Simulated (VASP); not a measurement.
Input of a VASP 6.6.1 run:

The input INCAR:

```
ALGO = Normal
EDIFF = 1E-6
ENCUT = 500
GGA = PS
GGA_COMPAT = False
ISIF = 2
ISMEAR = 0
LASPH = True
LCHARG = False
LREAL = False
LWAVE = False
NBANDS = 30
NELM = 120
PREC = Accurate
SIGMA = 0.1
```

File KPOINTS:

```
k-points
0
Gamma
  16 10 10
```

Contents of POSCAR:

```
Ag
1.0
    1.4352475455      2.4859216703      0.0000000000
    0.0000000000      0.0000000000      4.7055436668
    4.2791911316     -2.4705921518      0.0000000000
Ag
4
Direct
    0.5000000000      0.2500000000      0.8332842078
    0.0000000000      0.2500000000      0.3332842078
    0.5000000000      0.7500000000      0.1667157922
    1.0000000000      0.7500000000      0.6667157922
```

Potentials or basis: VASP PAW PBE potentials, release 64 (Ag).

The run is started by

```sh
$ cat potpaw_PBE.64/Ag/POTCAR > POTCAR
$ mpirun -np 1 vasp_std > vasp.out
```

(1) Predict the band gap on the k mesh.

(2) Estimate the largest force.

(3) Estimate the pressure.

Answers

(1) zero (bands 22 and 23 overlap by 5.23 eV).

(2) 0.005 eV/Å.

(3) -0.1 GPa.

Caveat: the PAW data sets were made with another functional, which shifts forces and pressure a little.

Cost: the PBEsol single point behind this (4 atoms in its input) took 9.6 min of wall time on one MPI rank of virtual AMD Turin. The host was shared with other jobs.
